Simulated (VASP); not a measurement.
Input of a VASP 6.6.1 run:

POSCAR

```
ZnAu
1.0
    3.1662052700      0.0000000000      0.0000000000
    0.0000000000      3.1662052700      0.0000000000
    0.0000000000      0.0000000000      3.1662052700
Au Zn
1 1
Direct
    0.0000000000      0.0000000000      0.0000000000
    0.5000000000      0.5000000000      0.5000000000
```

File INCAR.step1:

```
ALGO = Normal
EDIFF = 1E-5
EDIFFG = -0.005
ENCUT = 550
GGA = PE
GGA_COMPAT = F
IBRION = 2
ISIF = 3
ISMEAR = 1
LASPH = T
LCHARG = F
LDAU = T
LDAUJ = 0 0
LDAUL = 2 -1
LDAUTYPE = 2
LDAUU = 6 0
LMAXMIX = 4
LREAL = F
LWAVE = T
NELM = 200
NELMIN = 4
NSW = 100
PREC = Accurate
SIGMA = 0.1
```

File INCAR.step2:

```
ALGO = Normal
EDIFF = 1E-7
EDIFFG = -0.01
ENCUT = 550
GGA_COMPAT = F
IBRION = 2
ISIF = 3
ISMEAR = 1
ISTART = 1
LASPH = T
LCHARG = F
LDAU = T
LDAUJ = 0 0
LDAUL = 2 -1
LDAUPRINT = 1
LDAUTYPE = 2
LDAUU = 6 0
LMAXMIX = 4
LMIXTAU = T
LREAL = F
LWAVE = F
METAGGA = R2SCAN
NELM = 200
NELMIN = 4
NSW = 60
PREC = Accurate
SIGMA = 0.1
```

Contents of KPOINTS:

```
k-points
0
Gamma
  6 6 6
```

Potentials or basis: VASP PAW PBE potentials, release 64 (Au, Zn).

Command:

```bash
$ cat potpaw_PBE.64/Au/POTCAR potpaw_PBE.64/Zn/POTCAR > POTCAR
$ cp INCAR.step1 INCAR
$ mpirun -np 1 vasp_std > vasp.out
$ cp INCAR.step2 INCAR
$ mpirun -np 1 vasp_std > vasp.out
```

(1) What does it give for the relaxed volume?

(2) What does it give for the band gap on the k mesh?

(3) Predict the relaxed cell.

## Answers

(1) 15.52 Å³/atom.

(2) zero (an odd number of electrons rules out a gap without spin polarisation).

(3) a = 3.143 Å, b = 3.143 Å, c = 3.143 Å, α = 90.00°, β = 90.00°, γ = 90.00°.

Caveat: the PAW data sets were made with another functional, which shifts forces and pressure a little; spin-orbit coupling is left out, which moves the levels of the heavy elements; U without spin polarisation on a metal has little footing; the U is typed as a test and isn't derived for this compound.

Cost: the r2SCAN+U cell relaxation behind this (2 atoms in its input) needed 2.3 min (wall time) on one MPI rank of Intel Xeon 8481C. The host was shared with other jobs.
